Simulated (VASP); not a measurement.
# ZnO (P6_3mc) in VASP: elastic constants with LDA

Aim: the elastic constants of ZnO with LDA.

Everything below comes from runs of VASP 6.6.1. Logs are shortened: lines on timing, memory, paths and dates and some standing lists are left out, and cuts for length are marked.

## Step 1: The cell of the first run

The structure is hexagonal, space group P6_3mc (No. 186). The conventional cell has a = 3.104 Å, b = 3.104 Å, c = 5.024 Å, α = 90.00°, β = 90.00°, γ = 120.00°. Within 2.5 Å of Zn (site symmetry 3m) lie 4 O at 1.89 to 1.90 Å. Within 2.5 Å of O (site symmetry 3m) lie 4 Zn at 1.89 to 1.90 Å.

## Step 2: Elastic constants, LDA

Input file INCAR:

```
PREC = Accurate ; ENCUT = 600
EDIFF = 1E-8 ; ISMEAR = 0
SIGMA = 0.01 ; LREAL = F
LASPH = T ; NELM = 60
ALGO = Normal ; ISIF = 3
LWAVE = F ; LCHARG = F
NBANDS = 26 ; IBRION = 6
NFREE = 2 ; POTIM = 0.015
NSW = 1
```

Input file KPOINTS:

```
Automatic mesh
0
Gamma
  8 8 4
```

Input file POSCAR:

```
ZnO
1.0
    3.1038865696      0.0000000000      0.0000000000
   -1.5519432848      2.6880446197      0.0000000000
    0.0000000000      0.0000000000      5.0235668388
Zn O
2 2
Direct
    0.3333333333      0.6666666667      0.5005385473
    0.6666666667      0.3333333333      0.0005385473
    0.6666666667      0.3333333333      0.3784714527
    0.3333333333      0.6666666667      0.8784714527
```

Potentials or basis: VASP PAW LDA potentials, release 64 (Zn, O).

Started as:

```sh
cat potpaw_LDA.64/Zn/POTCAR potpaw_LDA.64/O/POTCAR > POTCAR
mpirun -np 1 vasp_std > vasp.out
```

OUTCAR:

```text
PREC = Accurate
   ENCUT = 600
   EDIFF = 1E-8
   ISMEAR = 0
   LREAL = F
   LASPH = T
   NELM = 60
   ISIF = 3
   IBRION = 6
   NFREE = 2
   POTIM = 0.015
   NSW = 1

 ion  position               nearest neighbor table
   1  0.333  0.667  0.501-   3 1.89   3 1.89   3 1.89   4 1.90
   2  0.667  0.333  0.001-   4 1.89   4 1.89   4 1.89   3 1.90
   3  0.667  0.333  0.378-   1 1.89   1 1.89   1 1.89   2 1.90
   4  0.333  0.667  0.878-   2 1.89   2 1.89   2 1.89   1 1.90

  LATTYP: Found a hexagonal cell.
 ALAT       =     3.1038865696
 C/A-ratio  =     1.6184762961

  Lattice vectors:

 A1 = (   3.1038865696,   0.0000000000,   0.0000000000)
 A2 = (  -1.5519432848,   2.6880446197,   0.0000000000)
 A3 = (   0.0000000000,   0.0000000000,   5.0235668388)

Analysis of symmetry for initial positions (statically):
=====================================================================
 Subroutine PRICEL returns:
 Original cell was already a primitive cell.

 Routine SETGRP: Setting up the symmetry group for a
 hexagonal supercell.

 Subroutine GETGRP returns: Found 12 space group operations
 (whereof  6 operations were pure point group operations)
 out of a pool of 24 trial point group operations.

The static configuration has the point symmetry C_3v.
 The point group associated with its full space group is C_6v.

Analysis of symmetry for dynamics (positions and initial velocities):
=====================================================================
 Subroutine PRICEL returns:
 Original cell was already a primitive cell.

 Routine SETGRP: Setting up the symmetry group for a
 hexagonal supercell.

 Subroutine GETGRP returns: Found 12 space group operations
 (whereof  6 operations were pure point group operations)
 out of a pool of 24 trial point group operations.

The dynamic configuration has the point symmetry C_3v.
 The point group associated with its full space group is C_6v.

 Subroutine INISYM returns: Found 12 space group operations
 (whereof  6 operations are pure point group operations),
 and found     1 'primitive' translations

----------------------------------------------------------------------------------------

                                     Primitive cell

  volume of cell :      41.9136

  direct lattice vectors                    reciprocal lattice vectors
     3.103886570  0.000000000  0.000000000     0.322176722  0.186008817  0.000000000
    -1.551943285  2.688044620  0.000000000     0.000000000  0.372017634  0.000000000
     0.000000000  0.000000000  5.023566839     0.000000000  0.000000000  0.199061749

  length of vectors
     3.103886570  3.103886570  5.023566839     0.372017634  0.372017634  0.199061749

  position of ions in fractional coordinates (direct lattice)
     0.333333333  0.666666667  0.500538547
     0.666666667  0.333333333  0.000538547
     0.666666667  0.333333333  0.378471453
     0.333333333  0.666666667  0.878471453

  ion indices of the primitive-cell ions
   primitive index   ion index
                 1           1
                 2           2
                 3           3
                 4           4

----------------------------------------------------------------------------------------

 KPOINTS: Automatic mesh

Automatic generation of k-mesh.
 Grid dimensions read from file:
 generate k-points for:    8    8    4

 Generating k-lattice:

  Cartesian coordinates                     Fractional coordinates (reciprocal lattice)
     0.040272090  0.023251102  0.000000000     0.125000000  0.000000000  0.000000000
     0.000000000  0.046502204  0.000000000     0.000000000  0.125000000  0.000000000
     0.000000000  0.000000000  0.049765437     0.000000000  0.000000000  0.250000000

  Length of vectors
     0.046502204  0.046502204  0.049765437

  Shift w.r.t. Gamma in fractional coordinates (k-lattice)
     0.000000000  0.000000000  0.000000000

 Subroutine IBZKPT returns following result:
 ===========================================

 Found     30 irreducible k-points:

 Following reciprocal coordinates:
            Coordinates               Weight
[... 54 lines left out ...]
   NELECT =      36.0000    total number of electrons
   NUPDOWN=      -1.0000    fix difference up-down
   EMIN   =  10.00;   EMAX   =-10.00  energy-range for DOS
   EFERMI =   0.00;   METHOD = LEGACY
   ISMEAR =     0;   SIGMA  =   0.01  broadening in eV -4-tet -1-fermi 0-gaus
   EFERMI_NEDOS =   21; number of points for ismear=-14 and -15
   IALGO  =     38    algorithm
   IMIX   =      4    mixing-type and parameters
     AMIX     =   0.40;   BMIX     =  1.00
     AMIX_MAG =   1.60;   BMIX_MAG =  1.00
  volume/ion in A,a.u.               =      10.48        70.71
  Fermi-wavevector in a.u.,A,eV,Ry     =   1.556172  2.940738 32.948823  2.421670
  Thomas-Fermi vector in A             =   2.660006
   LORBIT       =      0    0 simple, 1 ext, 2 COOP (PROOUT), +10 PAW based schemes
   GGA     = CA    functional components
   LHFCALC =     F    Hartree Fock is set to
   AEXX    =    0.0000 exact exchange contribution
   IVDW    =     0    specifies the selected vdW correction
   LEPSILON=     F    determine dielectric tensor
   LRPA    =     F    only Hartree local field effects (RPA)
 finite differences with symmetry
 non-spin polarized calculation
 Gauss-broadening in eV      SIGMA  =   0.01
  energy-cutoff  :      600.00
  volume of cell :       41.91
 maximum number of plane-waves:      1412
 NGX is ok and might be reduce to    28
   NGX = 13   NGY = 13   NGZ = 21

--------------------------------------- Ionic step        1  -------------------------------------------

 number of electron      36.0000020 magnetization

 Free energy of the ion-electron system (eV)
  ---------------------------------------------------
  ext. energy  EPLUGINS =         0.00000000
  ---------------------------------------------------
  free energy    TOTEN  =       -20.97603897 eV

  energy without entropy =      -20.97603897  energy(sigma->0) =      -20.97603897

------------------------ aborting loop because EDIFF is reached ----------------------------------------

  FORCE on cell =-STRESS in cart. coord.  units (eV):
  Direction    XX          YY          ZZ          XY          YZ          ZX
  --------------------------------------------------------------------------------------
  -------------------------------------------------------------------------------------
  Total        4.3466089      4.3466089      4.3515811      0.0000000     -0.0000000      0.0000000
  in kB      166.1524120    166.1524120    166.3424754      0.0000000     -0.0000000      0.0000000
  external PRESSURE =     166.2157665 kB  Pullay stress =       0.0000000 kB
[... 95 lines left out ...]
  FREE ENERGIE OF THE ION-ELECTRON SYSTEM (eV)
  ---------------------------------------------------
  free  energy   TOTEN  =       -20.8982251867 eV

  energy  without entropy=      -20.8982251867  energy(sigma->0) =      -20.89822519

[... ionic steps 4 to 18 ...]

--------------------------------------- Ionic step       19  -------------------------------------------

 number of electron      36.0000020 magnetization

------------------------ aborting loop because EDIFF is reached ----------------------------------------
[... 71 lines left out ...]
--------------------------------------- Ionic step       21  -------------------------------------------

 number of electron      36.0000020 magnetization

 Free energy of the ion-electron system (eV)
  ---------------------------------------------------
  ext. energy  EPLUGINS =         0.00000000
  ---------------------------------------------------
  free energy    TOTEN  =       -20.97417372 eV

  energy without entropy =      -20.97417372  energy(sigma->0) =      -20.97417372

 E-fermi :   2.2538     XC(G=0): -12.1540

 val. band max:        2.1562727648   @ k =   0.0000   0.0000   0.0000
 cond. band min:       3.0920228223   @ k =   0.0000   0.0000   0.0000
 fundamental gap:      0.9357500575
 Fermi energy:         2.2538401955

 k-point     1 :       0.0000    0.0000    0.0000
  band No.  band energies     occupation
      1     -16.7931      2.00000
      2     -15.8092      2.00000
      3      -4.6698      2.00000
      4      -4.3380      2.00000
      5      -4.3380      2.00000
      6      -4.3279      2.00000
[... 685 lines left out ...]
     25      16.3776      0.00000
     26      16.5020      0.00000

 [... further k-points ...]
[... 5 lines left out ...]
  --------------------------------------------------------------------------------------
  -------------------------------------------------------------------------------------
  Total        4.2255030      4.2255030      4.5979701     -0.0000000     -0.0000000      0.0000000
  in kB      161.5230457    161.5230457    175.7608839     -0.0000000     -0.0000000      0.0000000
  external PRESSURE =     166.2689918 kB  Pullay stress =       0.0000000 kB
[... 19 lines left out ...]
  FREE ENERGIE OF THE ION-ELECTRON SYSTEM (eV)
  ---------------------------------------------------
  free  energy   TOTEN  =       -20.9741737226 eV

  energy  without entropy=      -20.9741737226  energy(sigma->0) =      -20.97417372

 INTERNAL STRAIN TENSORS FROM STRAINED CELLS
 ============================================

 INTERNAL STRAIN TENSOR FOR ION    1 for displacements in x,y,z  (eV/Angst):
          X           Y           Z          XY          YZ          ZX
  --------------------------------------------------------------------------------
  x     0.00000     0.00000     0.00000   -12.34318     0.00000    -7.94442
  y   -12.36185    12.37239    -0.00000    -0.00006    -7.94168    -0.00006
  z    -8.09367    -8.09885    15.85854    -0.00015    -0.00074    -0.00000

 INTERNAL STRAIN TENSORS FROM DISPLACED ATOMS
 ============================================

 INTERNAL STRAIN TENSOR FOR ION    1 for displacements in x,y,z  (eV/Angst):
          X           Y           Z          XY          YZ          ZX
  --------------------------------------------------------------------------------
  x    -0.00000     0.00000     0.00000   -12.33076     0.00000    -7.94478
  y   -12.33076    12.33076     0.00000     0.00000    -7.94478     0.00000
  z    -8.06626    -8.06626    15.79281     0.00000     0.00000     0.00000

 INTERNAL STRAIN TENSOR FOR ION    4 for displacements in x,y,z  (eV/Angst):
          X           Y           Z          XY          YZ          ZX
  --------------------------------------------------------------------------------
  x     0.00000     0.00000     0.00000   -13.27074     0.00000     7.94643
  y   -13.27074    13.27074     0.00000     0.00000     7.94643     0.00000
  z     8.07436     8.07436   -15.78942     0.00000    -0.00000     0.00000

 Eigenvectors and eigenvalues of the dynamical matrix
 ----------------------------------------------------

   1 f  =   18.815356 THz   118.220370 2PiTHz  627.612727 cm-1    77.814026 meV
             X         Y         Z           dx          dy          dz
     -0.000000  1.792030  2.514489    -0.000000   -0.000000   -0.139602
      1.551943  0.896015  0.002705     0.000000    0.000000    0.139602
      1.551943  0.896015  1.901277     0.000000    0.000000   -0.693189
     -0.000000  1.792030  4.413060    -0.000000   -0.000000    0.693189
[... 71 lines left out ...]
  12 f/i=    0.009584 THz     0.060220 2PiTHz    0.319699 cm-1     0.039638 meV
             X         Y         Z           dx          dy          dz
     -0.000000  1.792030  2.514489     0.000000   -0.000000    0.633591
      1.551943  0.896015  0.002705     0.000000   -0.000000    0.633591
      1.551943  0.896015  1.901277     0.000000   -0.000000    0.313947
     -0.000000  1.792030  4.413060     0.000000   -0.000000    0.313947

--------------------------------------------------------------------------------------------------------

 ELASTIC MODULI CONTR FROM IONIC RELAXATION (kBar)
 Direction    XX          YY          ZZ          XY          YZ          ZX
 --------------------------------------------------------------------------------
 XX       -1488.1582    535.6978    931.8361      0.0000     -0.0000     -0.0000
 YY         535.6978  -1488.1582    931.8361     -0.0000      0.0000      0.0000
 ZZ         931.8361    931.8361  -1823.3166      0.0000     -0.0000     -0.0000
 XY           0.0000     -0.0000      0.0000  -1011.9280     -0.0000     -0.0000
 YZ          -0.0000      0.0000     -0.0000     -0.0000   -432.0315     -0.0000
 ZX          -0.0000      0.0000     -0.0000      0.0000     -0.0000   -432.0314
 --------------------------------------------------------------------------------

 TOTAL ELASTIC MODULI (kBar)
 Direction    XX          YY          ZZ          XY          YZ          ZX
 --------------------------------------------------------------------------------
 XX        2503.6256   2023.9096   1905.0504      0.0000     -0.0000     -0.0000
 YY        2023.9096   2503.6256   1905.0504     -0.0000      0.0000      0.0000
 ZZ        1905.0504   1905.0504   2717.0590      0.0000     -0.0000     -0.0000
 XY           0.0000     -0.0000      0.0000    239.8580     -0.0000     -0.0000
 YZ          -0.0000      0.0000     -0.0000     -0.0000    236.6346     -0.0000
 ZX          -0.0000      0.0000     -0.0000      0.0000     -0.0000    236.6346
 --------------------------------------------------------------------------------
```

It took 9.4 min on 1 thread of Intel Xeon 6975P-C (Granite Rapids), shared host; peak memory 0.35 GiB.

Results:

```
Voigt bulk modulus                                      : 232 GPa
Highest phonon frequency at Γ, LO-TO splitting left out : 628 cm⁻¹
```

Phonon frequencies in cm⁻¹ (negative: imaginary):
```
              q point                              frequencies
(0.000, 0.000, 0.000)  0 0 0 68 68 283 470 486 486 524 524 628
```

Elastic tensor in Voigt notation (GPa, in the Cartesian axes of the cell as first typed):
```
267 219 207   0   0   0
219 267 207   0   0   0
207 207 288   0   0   0
  0   0   0  24   0   0
  0   0   0   0  24   0
  0   0   0   0   0  24
```

Clamped-ion elastic tensor (GPa):
```
416 165 114   0   0   0
165 416 114   0   0   0
114 114 471   0   0   0
  0   0   0  67   0   0
  0   0   0   0  67   0
  0   0   0   0   0 125
```

Note on the elastic constants: the cell is under a pressure of 16.6 GPa, the mean of the first three numbers on the first "in kB" line of OUTCAR. By the convention of its IBRION = 6 tables, VASP leaves the pressure out of the nine constants of the upper-left block (C11, C12, …, C33). The slopes of stress against strain, which give the moduli and decide stability, include it. So 16.6 GPa was added to those nine, and the others, such as C44, are unchanged. That makes C11 267 GPa in place of 250, and the Voigt bulk modulus 232 GPa in place of 215. The table in the OUTCAR excerpt is as VASP printed it.

Caveat: the cell is under stress, which shifts elastic constants.
